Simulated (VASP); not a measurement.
# Rh (P6_3/mmc) in VASP: further runs

The runs below take Rh through single point, relaxation of cell and atoms, with PBEsol.

All numbers are computed with VASP 6.6.1; they aren't measurements. Logs are shortened: lines on timing, memory, paths and dates and some standing lists are left out, and cuts for length are marked.

### 1 The cell of the first run

The structure is hexagonal, space group P6_3/mmc (No. 194). The conventional cell has a = 2.681 Å, b = 2.681 Å, c = 4.331 Å, α = 90.00°, β = 90.00°, γ = 120.00°. Rh (site symmetry -6m2) has 12 Rh at 2.66 to 2.68 Å within 3.5 Å.

This isn't the form of Rh at room conditions, which is fcc.

### 2 Single point, PBEsol

File INCAR:

```
PREC = Accurate
ENCUT = 500
EDIFF = 1E-6
ISMEAR = -1
SIGMA = 0.1
LREAL = F
LASPH = T
NELM = 120
ALGO = Normal
ISIF = 2
LWAVE = F
LCHARG = F
GGA = PS
NBANDS = 22
GGA_COMPAT = F
```

File KPOINTS:

```
regular mesh
0
Gamma
  12 12 7
```

File POSCAR:

```
Rh
1.0
    2.6811597613      0.0000000000      0.0000000000
   -1.3405798806      2.3219524649      0.0000000000
    0.0000000000      0.0000000000      4.3305585741
Rh
2
Direct
    0.6666666667      0.3333333333      0.7500000000
    0.3333333333      0.6666666667      0.2500000000
```

Potentials or basis: VASP PAW PBE potentials, release 64 (Rh_pv).

Run with:

```sh
$ cat potpaw_PBE.64/Rh_pv/POTCAR > POTCAR
$ mpirun -np 1 vasp_std > vasp.out
```

OUTCAR:

```text
PREC = Accurate
   ENCUT = 500
   EDIFF = 1E-6
   ISMEAR = -1
   LREAL = F
   LASPH = T
   NELM = 120
   ISIF = 2
   GGA = PS

 ion  position               nearest neighbor table
   1  0.667  0.333  0.750-   2 2.66   2 2.66   2 2.66   2 2.66   2 2.66   2 2.66
   2  0.333  0.667  0.250-   1 2.66   1 2.66   1 2.66   1 2.66   1 2.66   1 2.66

  LATTYP: Found a hexagonal cell.
 ALAT       =     2.6811597613
 C/A-ratio  =     1.6151811006

  Lattice vectors:

 A1 = (   2.6811597613,   0.0000000000,   0.0000000000)
 A2 = (  -1.3405798806,   2.3219524649,   0.0000000000)
 A3 = (   0.0000000000,   0.0000000000,   4.3305585741)

Analysis of symmetry for initial positions (statically):
=====================================================================
 Subroutine PRICEL returns:
 Original cell was already a primitive cell.

 Routine SETGRP: Setting up the symmetry group for a
 hexagonal supercell.

 Subroutine GETGRP returns: Found 24 space group operations
 (whereof 12 operations were pure point group operations)
 out of a pool of 24 trial point group operations.

The static configuration has the point symmetry D_3d.
 The point group associated with its full space group is D_6h.

Analysis of symmetry for dynamics (positions and initial velocities):
=====================================================================
 Subroutine PRICEL returns:
 Original cell was already a primitive cell.

 Routine SETGRP: Setting up the symmetry group for a
 hexagonal supercell.

 Subroutine GETGRP returns: Found 24 space group operations
 (whereof 12 operations were pure point group operations)
 out of a pool of 24 trial point group operations.

The dynamic configuration has the point symmetry D_3d.
 The point group associated with its full space group is D_6h.

 Subroutine INISYM returns: Found 24 space group operations
 (whereof 12 operations are pure point group operations),
 and found     1 'primitive' translations

----------------------------------------------------------------------------------------

                                     Primitive cell

  volume of cell :      26.9600

  direct lattice vectors                    reciprocal lattice vectors
     2.681159761  0.000000000  0.000000000     0.372972926  0.215336019  0.000000000
    -1.340579881  2.321952465  0.000000000     0.000000000  0.430672038  0.000000000
     0.000000000  0.000000000  4.330558574     0.000000000  0.000000000  0.230917094

  length of vectors
     2.681159761  2.681159761  4.330558574     0.430672038  0.430672038  0.230917094

  position of ions in fractional coordinates (direct lattice)
     0.666666667  0.333333333  0.750000000
     0.333333333  0.666666667  0.250000000

  ion indices of the primitive-cell ions
   primitive index   ion index
                 1           1
                 2           2

----------------------------------------------------------------------------------------

 KPOINTS: regular mesh

Automatic generation of k-mesh.
 Grid dimensions read from file:
 generate k-points for:   12   12    7

 Generating k-lattice:

  Cartesian coordinates                     Fractional coordinates (reciprocal lattice)
     0.031081077  0.017944668  0.000000000     0.083333333  0.000000000  0.000000000
     0.000000000  0.035889336  0.000000000     0.000000000  0.083333333  0.000000000
     0.000000000  0.000000000  0.032988156     0.000000000  0.000000000  0.142857143

  Length of vectors
     0.035889336  0.035889336  0.032988156

  Shift w.r.t. Gamma in fractional coordinates (k-lattice)
     0.000000000  0.000000000  0.000000000

 Subroutine IBZKPT returns following result:
 ===========================================

 Found     76 irreducible k-points:

 Following reciprocal coordinates:
            Coordinates               Weight
  0.000000  0.000000  0.000000      1.000000
  0.083333  0.000000  0.000000      6.000000
  0.166667 -0.000000  0.000000      6.000000
  0.250000  0.000000  0.000000      6.000000
  0.333333  0.000000  0.000000      6.000000
  0.416667  0.000000  0.000000      6.000000
[... 16 lines left out ...]
  0.250000  0.000000  0.142857     12.000000
  0.333333  0.000000  0.142857     12.000000
 [... further k-points ...]
   k-points           NKPTS =     76   k-points in BZ     NKDIM =     76   number of bands    NBANDS=     22
   number of dos      NEDOS =    301   number of ions     NIONS =      2
   total plane-waves  NPLWV =  12800
   dimension x,y,z NGX =    20 NGY =   20 NGZ =   32
   dimension x,y,z NGXF=    40 NGYF=   40 NGZF=   64
   ions per type =               2
   NGX,Y,Z   is equivalent  to a cutoff of  12.40, 12.40, 12.28 a.u.
   NGXF,Y,Z  is equivalent  to a cutoff of  24.80, 24.80, 24.57 a.u.
 SYSTEM =  unknown system
   PREC   = accura    normal or accurate (medium, high low for compatibility)
   ISTART =      0    job   : 0-new  1-cont  2-samecut
   ICHARG =      2    charge: 1-file 2-atom 10-const
   ISPIN  =      1    spin polarized calculation?
   LNONCOLLINEAR =      F non collinear calculations
   LSORBIT =      F    spin-orbit coupling
   LASPH  =      T    aspherical Exc in radial PAW
   ENCUT  =  500.0 eV  36.75 Ry    6.06 a.u.   4.89  4.89  7.90*2*pi/ulx,y,z
   NELM   =    120;   NELMIN=  2; NELMDL= -5     # of ELM steps
   EDIFF  = 0.1E-05   stopping-criterion for ELM
   LREAL  =      F    real-space projection
   EDIFFG = 0.1E-04   stopping-criterion for IOM
   NSW    =      0    number of steps for IOM
   IBRION =     -1    ionic relax: 0-MD 1-quasi-New 2-CG
   NFREE  =      0    steps in history (QN), initial steepest desc. (CG)
   ISIF   =      2    stress and relaxation
   ISYM   =      2    0-nonsym 1-usesym 2-fastsym
   POTIM  = 0.5000    time-step for ionic-motion
   TEBEG  =    0.0;   TEEND  =   0.0 temperature during run
   PSTRESS=    0.0 pullay stress
   NELECT =      30.0000    total number of electrons
   NUPDOWN=      -1.0000    fix difference up-down
   EMIN   =  10.00;   EMAX   =-10.00  energy-range for DOS
   EFERMI =   0.00;   METHOD = LEGACY
   ISMEAR =    -1;   SIGMA  =   0.10  broadening in eV -4-tet -1-fermi 0-gaus
   EFERMI_NEDOS =   21; number of points for ismear=-14 and -15
   IALGO  =     38    algorithm
   IMIX   =      4    mixing-type and parameters
     AMIX     =   0.40;   BMIX     =  1.00
     AMIX_MAG =   1.60;   BMIX_MAG =  1.00
  volume/ion in A,a.u.               =      13.48        90.97
  Fermi-wavevector in a.u.,A,eV,Ry     =   1.696453  3.205832 39.156944  2.877954
  Thomas-Fermi vector in A             =   2.777313
   LORBIT       =      0    0 simple, 1 ext, 2 COOP (PROOUT), +10 PAW based schemes
   GGA     = PS    functional components
   LHFCALC =     F    Hartree Fock is set to
   AEXX    =    0.0000 exact exchange contribution
   IVDW    =     0    specifies the selected vdW correction
   LEPSILON=     F    determine dielectric tensor
   LRPA    =     F    only Hartree local field effects (RPA)
 non-spin polarized calculation
  energy-cutoff  :      500.00
  volume of cell :       26.96
 maximum number of plane-waves:       705
 NGX is ok and might be reduce to    20

 number of electron      30.0000001 magnetization

 Free energy of the ion-electron system (eV)
  ---------------------------------------------------
  ext. energy  EPLUGINS =         0.00000000
  ---------------------------------------------------
  free energy    TOTEN  =       -16.24710811 eV

  energy without entropy =      -16.14394882  energy(sigma->0) =      -16.19552846

 E-fermi :  12.2198     XC(G=0): -14.3438

 val. band max:       12.2145026982   @ k =   0.1667   0.0833   0.4286
 cond. band min:      12.2216140653   @ k =   0.1667   0.1667   0.4286
 fundamental gap:      0.0071113671
 Fermi energy:        12.2198057332

 k-point     1 :       0.0000    0.0000    0.0000
  band No.  band energies     occupation
      1     -35.0420      2.00000
      2     -34.3357      2.00000
      3     -34.3357      2.00000
      4     -34.2317      2.00000
      5     -34.2200      2.00000
      6     -34.2200      2.00000
[... 14 lines left out ...]
     21      30.3142      0.00000
     22      30.9654      0.00000

 k-point     2 :       0.0833    0.0000    0.0000
  band No.  band energies     occupation
      1     -35.0246      2.00000
      2     -34.3748      2.00000
      3     -34.3484      2.00000
      4     -34.2607      2.00000
      5     -34.2389      2.00000
      6     -34.2262      2.00000
[... 14 lines left out ...]
     21      30.5971      0.00000
     22      31.1753      0.00000

 k-point     3 :       0.1667   -0.0000    0.0000
  band No.  band energies     occupation
      1     -34.9750      2.00000
      2     -34.4819      2.00000
      3     -34.3823      2.00000
      4     -34.3699      2.00000
      5     -34.2609      2.00000
      6     -34.2437      2.00000
[... 14 lines left out ...]
     21      30.9878      0.00000
     22      31.0184      0.00000

 k-point     4 :       0.2500    0.0000    0.0000
  band No.  band energies     occupation
      1     -34.9003      2.00000
      2     -34.6283      2.00000
      3     -34.5151      2.00000
      4     -34.4270      2.00000
      5     -34.2978      2.00000
      6     -34.2689      2.00000
[... 14 lines left out ...]
     21      29.3167      0.00000
     22      29.5629      0.00000

 k-point     5 :       0.3333    0.0000    0.0000
  band No.  band energies     occupation
      1     -34.8125      2.00000
      2     -34.7748      2.00000
      3     -34.6559      2.00000
      4     -34.4703      2.00000
      5     -34.3476      2.00000
      6     -34.2951      2.00000
[... 417 lines left out ...]
 k-point    22 :       0.1667   -0.0000    0.1429
  band No.  band energies     occupation
      1     -34.9458      2.00000
      2     -34.4720      2.00000
      3     -34.3994      2.00000
      4     -34.3755      2.00000
      5     -34.2724      2.00000
      6     -34.2506      2.00000
[... 14 lines left out ...]
     21      30.4133      0.00000
     22      30.7887      0.00000

 k-point    23 :       0.2500    0.0000    0.1429
  band No.  band energies     occupation
      1     -34.8885      2.00000
      2     -34.6086      2.00000
      3     -34.5398      2.00000
      4     -34.4192      2.00000
      5     -34.3052      2.00000
      6     -34.2768      2.00000
[... 14 lines left out ...]
     21      29.4145      0.00000
     22      29.6210      0.00000

 k-point    24 :       0.3333    0.0000    0.1429
  band No.  band energies     occupation
      1     -34.8612      2.00000
      2     -34.7150      2.00000
      3     -34.6663      2.00000
      4     -34.4617      2.00000
      5     -34.3478      2.00000
      6     -34.3039      2.00000
[... 14 lines left out ...]
     21      27.7359      0.00000
     22      27.9175      0.00000

 [... further k-points ...]

------------------------ aborting loop because EDIFF is reached ----------------------------------------

  FORCE on cell =-STRESS in cart. coord.  units (eV):
  Direction    XX          YY          ZZ          XY          YZ          ZX
  --------------------------------------------------------------------------------------
  -------------------------------------------------------------------------------------
  Total        0.3271841      0.3271841      0.3357092      0.0000000     -0.0000000      0.0000000
  in kB       19.4438763     19.4438763     19.9505068      0.0000000     -0.0000000      0.0000000
  external PRESSURE =      19.6127531 kB  Pullay stress =       0.0000000 kB

 VOLUME and BASIS-vectors are now :
 -----------------------------------------------------------------------------
  energy-cutoff  :      500.00
  volume of cell :       26.96
      direct lattice vectors                 reciprocal lattice vectors
     2.681159761  0.000000000  0.000000000     0.372972926  0.215336019  0.000000000
    -1.340579881  2.321952465  0.000000000     0.000000000  0.430672038  0.000000000
     0.000000000  0.000000000  4.330558574     0.000000000  0.000000000  0.230917094

 POSITION                                       TOTAL-FORCE (eV/Angst)
 -----------------------------------------------------------------------------------
      1.34058      0.77398      3.24792        -0.000000      0.000000      0.000000
     -0.00000      1.54797      1.08264         0.000000     -0.000000      0.000000
 -----------------------------------------------------------------------------------
    total drift:                                0.000000     -0.000000      0.000000

  FREE ENERGIE OF THE ION-ELECTRON SYSTEM (eV)
  ---------------------------------------------------
  free  energy   TOTEN  =       -16.2471081120 eV

  energy  without entropy=      -16.1439488179  energy(sigma->0) =      -16.19552846
```

Run time: 39 s. Hardware: 1 thread of Intel Xeon 8481C, shared host; peak memory 0.15 GiB.

Results:

- Free energy: -16.2471 eV
- Pressure: 2.0 GPa
- Band gap on the k mesh: zero (bands 15 and 16 overlap by 2.52 eV)

Caveat: the PAW data sets were made with another functional, which shifts forces and pressure a little.

### 3 Relaxation of cell and atoms, PBEsol

This run uses another cell than the first one, of 14.30 Å³/atom.

File INCAR:

```
SYSTEM = Rh
ALGO     = Normal         ! electronic algorithm
EDIFF    = 1E-7           ! SCF threshold, eV
EDIFFG   = -0.01          ! ionic threshold
ENCUT    = 500            ! plane-wave cutoff, eV
GGA      = PS             ! functional
GGA_COMPAT= .FALSE.      
IBRION   = 2              ! ionic algorithm
ISIF     = 3              ! what is computed and relaxed
ISMEAR   = -1             ! smearing method
LASPH    = .TRUE.         ! aspherical terms in the spheres
LCHARG   = .FALSE.        ! write CHGCAR
LREAL    = .FALSE.        ! projectors in reciprocal space
LWAVE    = .FALSE.        ! write WAVECAR
NELM     = 120            ! most SCF steps
NELMIN   = 4            
NSW      = 80             ! ionic steps
PREC     = Accurate       ! precision mode
SIGMA    = 0.1            ! smearing width, eV
```

File KPOINTS:

```
k-points
0
G
  12 12 7
  0 0 0
```

File POSCAR:

```
Rh
1.0
    2.7309790400      0.0000000000      0.0000000000
   -1.3654895200      2.3650972300      0.0000000000
    0.0000000000      0.0000000000      4.4284890000
Rh
2
Direct
    0.6666666700      0.3333333300      0.7500000000
    0.3333333300      0.6666666700      0.2500000000
```

Potentials or basis: VASP PAW PBE potentials, release 64 (Rh_pv).

Run with:

```sh
$ cat potpaw_PBE.64/Rh_pv/POTCAR > POTCAR
$ mpirun -np 1 vasp_std > vasp.out
```

It took 2.1 min on 1 thread of Intel Xeon 8481C, shared host; peak memory 0.16 GiB.

It converged, with:

- Free energy: -16.2491 eV
- Relaxed volume: 13.57 Å³/atom
- Relaxed cell: a = 2.687 Å, b = 2.687 Å, c = 4.340 Å, α = 90.00°, β = 90.00°, γ = 120.00°
- Space group after relaxing (to 0.1 Å): P6_3/mmc (No. 194)
- Energy gained by relaxing: 32.2 meV/atom
- Ionic steps: 9
- Pressure after relaxing: 0.0 GPa
- Band gap on the k mesh: zero (bands 15 and 16 overlap by 2.50 eV)

Step by step:
```tsv
step	energy change (eV)	largest force (eV/Å)	pressure (GPa)	volume (Å³)
1	0.0000	0.0000	-13.29	28.60
2	0.3666	0.0000	49.40	23.97
3	-0.0643	0.0000	-0.66	27.20
4	-0.0644	0.0000	-0.12	27.15
5	-0.0644	0.0000	0.19	27.12
6	-0.0644	0.0000	-0.37	27.17
7	-0.0645	0.0000	-0.18	27.15
8	-0.0645	0.0000	0.11	27.13
9	-0.0645	0.0000	0.01	27.14
```

Final structure:
```cif
data_structure
_symmetry_space_group_name_H-M 'P 1'
_symmetry_Int_Tables_number 1
_cell_length_a 2.6872
_cell_length_b 2.6872
_cell_length_c 4.3397
_cell_angle_alpha 90.000
_cell_angle_beta 90.000
_cell_angle_gamma 120.000
_cell_volume 27.14
loop_
_atom_site_label
_atom_site_type_symbol
_atom_site_fract_x
_atom_site_fract_y
_atom_site_fract_z
_atom_site_occupancy
Rh1 Rh 0.66667 0.33333 0.75000 1
Rh2 Rh 0.33333 0.66667 0.25000 1
```

Levels at points of the mesh, in eV from the Fermi level:
```
           k point  band 13  band 14  band 15  band 16  band 17  band 18
(0.00, 0.00, 0.00)    -2.57    -1.97    -1.97     0.14     0.14     0.64
(0.50, 0.00, 0.00)    -2.25     0.44     0.66     0.76     3.05     5.17
```

Caveat: the PAW data sets were made with another functional, which shifts forces and pressure a little.

### 4 Single point, PBEsol

This run uses another cell than the first one, of 13.35 Å³/atom.

File INCAR:

```
SYSTEM = Rh
  PREC = Accurate
  ENCUT = 500
  EDIFF = 1E-6
  ISMEAR = -1
  SIGMA = 0.1
  LREAL = .False.
  LASPH = .True.
  NELM = 120
  ALGO = Normal
  ISIF = 2
  LWAVE = .False.
  LCHARG = .True.
  GGA = PS
  LELF = .True.
  LVHAR = .True.
  NBANDS = 22
  GGA_COMPAT = .False.
```

File KPOINTS:

```
regular mesh
0
Gamma
  12 12 7
  0 0 0
```

File POSCAR:

```
Rh
1.0
    2.6720231586      0.0000000000      0.0000000000
   -1.3360115793      2.3140399348      0.0000000000
    0.0000000000      0.0000000000      4.3178771493
Rh
2
Direct
    0.6666666667      0.3333333333      0.7500000000
    0.3333333333      0.6666666667      0.2500000000
```

Run with:

```sh
$ cat potpaw_PBE.64/Rh_pv/POTCAR > POTCAR
$ mpirun -np 1 vasp_std > vasp.out
```

Wall time 25 s (1 thread of Intel Xeon 8481C, shared host); peak memory 0.16 GiB.

The run converged. Its results:

```yaml
Free_energy: -16.2413 eV
Pressure: 5.0 GPa
Band_gap_on_the_k_mesh: zero (bands 15 and 16 overlap by 2.56 eV)
```

Levels at points of the mesh, in eV from the Fermi level:
| k point | band 12 | band 13 | band 14 | band 15 | band 16 | band 17 | band 18 | band 19 |
| --- | --- | --- | --- | --- | --- | --- | --- | --- |
| (0.00, 0.00, 0.00) | -2.64 | -2.64 | -2.02 | -2.02 | 0.15 | 0.15 | 0.62 | 8.89 |
| (0.50, 0.00, 0.00) | -2.36 | -2.31 | 0.46 | 0.68 | 0.78 | 3.10 | 5.26 | 10.50 |

Caveat: the cell stands under pressure; the PAW data sets were made with another functional, which shifts forces and pressure a little.

### 5 Summary

```tsv
task	cell	gap on the mesh (eV)	pressure (GPa)
single point	a = 2.681, b = 2.681, c = 4.331 Å, angles 90.0, 90.0, 120.0°, 2 atoms	none	2.0
relaxation of cell and atoms	relaxed from a = 2.731, b = 2.731, c = 4.428 Å, angles 90.0, 90.0, 120.0°, 2 atoms	none	0.0
single point	a = 2.672, b = 2.672, c = 4.318 Å, angles 90.0, 90.0, 120.0°, 2 atoms	none	5.0
```

Alike in all rows: level PBEsol; potentials or basis VASP PAW PBE potentials, release 64 (Rh_pv); no spin polarisation; k mesh 12 × 12 × 7; cutoff (eV) 500; smearing fermi-dirac 0.1 eV.

Caveats: the PAW data sets were made with another functional, which shifts forces and pressure a little; the cell stands under pressure (at least some runs).

Absolute energies hang on the potentials; compare differences alone.
